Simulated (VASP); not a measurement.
# BRu4 (P-6m2) in VASP: single point with PBE

Aim: the single point of BRu4 with PBE.

Program: VASP 6.6.1. These are calculated values, not measurements. Logs are shortened: lines on timing, memory, paths and dates and some standing lists are left out, and cuts for length are marked.

### 1 The cell of the first run

It takes space group P-6m2 (No. 187, hexagonal). Conventional cell: a = 4.062 Å, b = 4.062 Å, c = 6.960 Å, α = 90.00°, β = 90.00°, γ = 120.00°. Within 3.1 Å of B (site symmetry -6m2) lie 6 Ru at 2.34 Å. Within 2.7 Å of Ru (site symmetry 3m) lie 2 Ru at 2.07 to 2.44 Å. Ru (site symmetry -6m2) has 5 Ru at 2.34 to 2.44 Å and 3 B at 2.34 Å within 3.1 Å. Within 3.1 Å of Ru (site symmetry -6m2) lie 3 Ru at 2.34 Å and 3 B at 2.34 Å.

The cell was generated, and may not be a known phase.

### 2 Single point, PBE

File INCAR:

```
SYSTEM = BRu4
PREC = Accurate
ENCUT = 500
EDIFF = 1E-6
ISMEAR = 0
SIGMA = 0.2
LREAL = .FALSE.
LASPH = .TRUE.
NELM = 120
ALGO = Normal
ISIF = 2
LWAVE = .FALSE.
LCHARG = .TRUE.
GGA = PE
LELF = .TRUE.
LVHAR = .TRUE.
NBANDS = 38
GGA_COMPAT = .FALSE.
```

File KPOINTS:

```
regular mesh
0
G
  5 5 3
  0 0 0
```

File POSCAR:

```
BRu4
1.0
    4.0616563230      0.0000000030      0.0000000000
   -2.0308281641      3.5174975557      0.0000000000
    0.0000000000      0.0000000000      6.9600587226
B Ru
1 4
Direct
    0.0000000000      0.0000000000      0.0000000000
    0.6666666667      0.3333333333      0.3511756035
    0.6666666667      0.3333333333      0.6488243965
    0.6666666667      0.3333333333      0.0000000000
    0.3333333333      0.6666666667      0.0000000000
```

Potentials or basis: VASP PAW PBE potentials, release 64 (B, Ru_pv).

Run with:

```
> cat potpaw_PBE.64/B/POTCAR potpaw_PBE.64/Ru_pv/POTCAR > POTCAR
> mpirun -np 1 vasp_std > vasp.out
```

OUTCAR:

```text
SYSTEM = BRu4
   PREC = Accurate
   ENCUT = 500
   EDIFF = 1E-6
   ISMEAR = 0
   LREAL = .FALSE.
   LASPH = .TRUE.
   NELM = 120
   ISIF = 2
   GGA = PE

 ion  position               nearest neighbor table
   1  0.000  0.000  0.000-   4 2.34   5 2.34   4 2.34   5 2.34   4 2.34   5 2.34
   2  0.667  0.333  0.351-   3 2.07   4 2.44
   3  0.667  0.333  0.649-   2 2.07   4 2.44
   4  0.667  0.333  0.000-   5 2.34   1 2.34   5 2.34   1 2.34   1 2.34   5 2.34   3 2.44   2 2.44

   5  0.333  0.667  0.000-   4 2.34   1 2.34   4 2.34   1 2.34   1 2.34   4 2.34

  LATTYP: Found a hexagonal cell.
 ALAT       =     4.0616563230
 C/A-ratio  =     1.7136010950

  Lattice vectors:

 A1 = (   4.0616563230,   0.0000000030,   0.0000000000)
 A2 = (  -2.0308281641,   3.5174975557,   0.0000000000)
 A3 = (   0.0000000000,   0.0000000000,   6.9600587226)

Analysis of symmetry for initial positions (statically):
=====================================================================
 Subroutine PRICEL returns:
 Original cell was already a primitive cell.

 Routine SETGRP: Setting up the symmetry group for a
 hexagonal supercell.

 Subroutine GETGRP returns: Found 12 space group operations
 (whereof 12 operations were pure point group operations)
 out of a pool of 24 trial point group operations.

The static configuration has the point symmetry D_3h.

Analysis of symmetry for dynamics (positions and initial velocities):
=====================================================================
 Subroutine PRICEL returns:
 Original cell was already a primitive cell.

 Routine SETGRP: Setting up the symmetry group for a
 hexagonal supercell.

 Subroutine GETGRP returns: Found 12 space group operations
 (whereof 12 operations were pure point group operations)
 out of a pool of 24 trial point group operations.

The dynamic configuration has the point symmetry D_3h.

 Subroutine INISYM returns: Found 12 space group operations
 (whereof 12 operations are pure point group operations),
 and found     1 'primitive' translations

----------------------------------------------------------------------------------------

                                     Primitive cell

  volume of cell :      99.4374

  direct lattice vectors                    reciprocal lattice vectors
     4.061656323  0.000000003  0.000000000     0.246204977  0.142146510  0.000000000
    -2.030828164  3.517497556  0.000000000    -0.000000000  0.284293019  0.000000000
     0.000000000  0.000000000  6.960058723     0.000000000  0.000000000  0.143676949

  length of vectors
[... 69 lines left out ...]
   LSORBIT =      F    spin-orbit coupling
   LASPH  =      T    aspherical Exc in radial PAW
   ENCUT  =  500.0 eV  36.75 Ry    6.06 a.u.   7.41  7.41 12.69*2*pi/ulx,y,z
   NELM   =    120;   NELMIN=  2; NELMDL= -5     # of ELM steps
   EDIFF  = 0.1E-05   stopping-criterion for ELM
   LREAL  =      F    real-space projection
[... 7 lines left out ...]
   TEBEG  =    0.0;   TEEND  =   0.0 temperature during run
   PSTRESS=    0.0 pullay stress
   NELECT =      59.0000    total number of electrons
   NUPDOWN=      -1.0000    fix difference up-down
   EMIN   =  10.00;   EMAX   =-10.00  energy-range for DOS
   EFERMI =   0.00;   METHOD = LEGACY
   ISMEAR =     0;   SIGMA  =   0.20  broadening in eV -4-tet -1-fermi 0-gaus
   EFERMI_NEDOS =   21; number of points for ismear=-14 and -15
   IALGO  =     38    algorithm
   IMIX   =      4    mixing-type and parameters
     AMIX     =   0.40;   BMIX     =  1.00
     AMIX_MAG =   1.60;   BMIX_MAG =  1.00
  volume/ion in A,a.u.               =      19.89       134.21
  Fermi-wavevector in a.u.,A,eV,Ry     =   1.375653  2.599607 25.747950  1.892421
  Thomas-Fermi vector in A             =   2.500969
   LORBIT       =      0    0 simple, 1 ext, 2 COOP (PROOUT), +10 PAW based schemes
   GGA     = PE    functional components
   LHFCALC =     F    Hartree Fock is set to
   AEXX    =    0.0000 exact exchange contribution
   IVDW    =     0    specifies the selected vdW correction
   LEPSILON=     F    determine dielectric tensor
   LRPA    =     F    only Hartree local field effects (RPA)
 non-spin polarized calculation
 Gauss-broadening in eV      SIGMA  =   0.20
  energy-cutoff  :      500.00
  volume of cell :       99.44
 maximum number of plane-waves:      2551
 NGX is ok and might be reduce to    30

 number of electron      58.9999987 magnetization

 Free energy of the ion-electron system (eV)
  ---------------------------------------------------
  ext. energy  EPLUGINS =         0.00000000
  ---------------------------------------------------
  free energy    TOTEN  =       -34.63108171 eV

  energy without entropy =      -34.45688111  energy(sigma->0) =      -34.54398141

 E-fermi :   5.9308     XC(G=0): -10.6633

 val. band max:        5.9202682627   @ k =   0.2000   0.2000   0.3333
 cond. band min:       5.9795558246   @ k =   0.2000   0.2000   0.0000
 fundamental gap:      0.0592875619
 Fermi energy:         5.9308010328

 k-point     1 :       0.0000    0.0000    0.0000
  band No.  band energies     occupation
      1     -38.8947      2.00000
      2     -37.9252      2.00000
      3     -37.9252      2.00000
      4     -37.7059      2.00000
      5     -36.7943      2.00000
      6     -36.6951      2.00000
[... 399 lines left out ...]
     37       8.1669      0.00000
     38       9.2665      0.00000

------------------------ aborting loop because EDIFF is reached ----------------------------------------

  FORCE on cell =-STRESS in cart. coord.  units (eV):
  Direction    XX          YY          ZZ          XY          YZ          ZX
  --------------------------------------------------------------------------------------
  -------------------------------------------------------------------------------------
  Total       -0.1925174     -0.1925174      1.2653167      0.0000000      0.0000000      0.0000000
  in kB       -3.1019206     -3.1019206     20.3873113      0.0000000      0.0000000      0.0000000
  external PRESSURE =       4.7278234 kB  Pullay stress =       0.0000000 kB

 VOLUME and BASIS-vectors are now :
 -----------------------------------------------------------------------------
  energy-cutoff  :      500.00
  volume of cell :       99.44
      direct lattice vectors                 reciprocal lattice vectors
     4.061656323  0.000000003  0.000000000     0.246204977  0.142146510  0.000000000
    -2.030828164  3.517497556  0.000000000    -0.000000000  0.284293019  0.000000000
     0.000000000  0.000000000  6.960058723     0.000000000  0.000000000  0.143676949

 POSITION                                       TOTAL-FORCE (eV/Angst)
 -----------------------------------------------------------------------------------
      0.00000      0.00000      0.00000        -0.000000     -0.000000      0.000000
      2.03083      1.17250      2.44420        -0.000000      0.000000     -0.833601
      2.03083      1.17250      4.51586        -0.000000     -0.000000      0.833601
      2.03083      1.17250      0.00000         0.000000      0.000000      0.000000
     -0.00000      2.34500      0.00000        -0.000000     -0.000000      0.000000
 -----------------------------------------------------------------------------------
    total drift:                               -0.000001      0.000000      0.000000

  FREE ENERGIE OF THE ION-ELECTRON SYSTEM (eV)
  ---------------------------------------------------
  free  energy   TOTEN  =       -34.6310817062 eV

  energy  without entropy=      -34.4568811138  energy(sigma->0) =      -34.54398141
```

Run time: 52 s. Hardware: 1 thread of Intel Xeon (Emerald Rapids), shared host; peak memory 0.22 GiB.

What came out:

```yaml
Free_energy: -34.6311 eV
Pressure: 0.5 GPa
Largest_force: 0.834 eV/Å
Band_gap_on_the_k_mesh: zero (an odd number of electrons rules out a gap without spin polarisation)
```

Forces on the atoms (eV/Å):
```
B    0.000  0.000  0.000
Ru   0.000  0.000 -0.834
Ru   0.000  0.000  0.834
Ru   0.000  0.000  0.000
Ru   0.000  0.000  0.000
```

Stress tensor (GPa, compression positive):
```
-0.31  0.00  0.00
 0.00 -0.31  0.00
 0.00  0.00  2.04
```

The gap in the log of VASP goes by the Fermi energy; the results here count the filled bands.